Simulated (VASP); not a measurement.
A run of VASP 6.6.1:

Contents of INCAR:

```
PREC = Accurate ; ENCUT = 500
EDIFF = 1E-7 ; ISMEAR = 0
SIGMA = 0.2 ; LREAL = F
LASPH = T ; NELM = 120
ALGO = Normal ; ISIF = 3
LWAVE = F ; LCHARG = F
GGA = PE ; IBRION = 2
NSW = 36 ; EDIFFG = -0.08
GGA_COMPAT = F ; NELMIN = 4
```

KPOINTS

```
regular mesh
0
Gamma
  6 6 6
```

File POSCAR:

```
SiB
1.0
    1.6100000000     -4.2600000000      0.0000000000
    1.6100000000      4.2600000000      0.0000000000
    0.0000000000      0.0000000000      3.1800000000
Si B
2 2
Direct
    0.1460000000      0.8540000000      0.2500000000
    0.8540000000      0.1460000000      0.7500000000
    0.5600000000      0.4400000000      0.7500000000
    0.4400000000      0.5600000000      0.2500000000
```

Potentials or basis: VASP PAW PBE potentials, release 64 (Si, B).

The run is started by

```sh
$ cat potpaw_PBE.64/Si/POTCAR potpaw_PBE.64/B/POTCAR > POTCAR
$ mpirun -np 1 vasp_std > vasp.out
```

Hardware: 1 thread of Intel(R) Xeon(R) Processor (Emerald Rapids), on a shared host.

Task: Estimate the wall time of this run.

Result: It took 5.2 min on 1 thread of Intel(R) Xeon(R) Processor (Emerald Rapids), with other jobs on the host, peak memory 0.18 GiB. Counts: scf iterations 171, k points 52, ion steps 22.
